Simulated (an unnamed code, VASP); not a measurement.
## Two plane-wave programs on Be3H

```
CELL_PARAMETERS angstrom
4.41461 0.00000 0.00000
-2.20730 3.82316 0.00000
0.00000 0.00000 3.58260
ATOMIC_POSITIONS crystal
Be 0.08151 0.33443 0.26080
Be 0.66557 0.74708 0.26080
Be 0.25292 0.91849 0.26080
Be 0.74708 0.08151 0.73920
Be 0.33443 0.25292 0.73920
Be 0.91849 0.66557 0.73920
H 0.33333 0.66667 0.05127
H 0.66667 0.33333 0.94873
```

Alike in both runs: task relaxation of cell and atoms; functional PBE; k mesh 6 × 6 × 6; occupations gaussian, width 0.1 eV; no spin polarisation.

```csv
,VASP,unnamed code
version,VASP 6.6.1,unnamed code
potentials or method,"VASP PAW PBE potentials, release 64 (Be, H_h)","scalar-relativistic, plane waves, PAW"
plane-wave cutoff (eV),1230,420
valence electrons in the cell,14,14
```

|  | VASP | unnamed code | unnamed code less VASP |
| --- | --- | --- | --- |
| gap on the k mesh at the Fermi level, each at its own relaxed structure (eV) | none | none | - |
| relaxed volume (Å³/atom) | 7.31 | 7.19 | -0.120 |
| relaxed length of the cell vector where the two differ most in proportion (Å) | 4.348 | 4.304 | -0.0441 |

A gap of «none» marks a metal or a gap that the smearing closes.

Run times:

- unnamed code: 10 s of wall time on 1 thread of an Intel Xeon 6975P-C (Granite Rapids), started by `dft run input.yaml --threads 1 --pin off --max-ram 2560MiB --backend cpu --events-out ev --progress --plain --runs-dir out`.

Each time is that of a single run on a shared host, so it is rough. The unnamed code's time covers its whole relaxation, of 6 steps. The unnamed code was a development build.
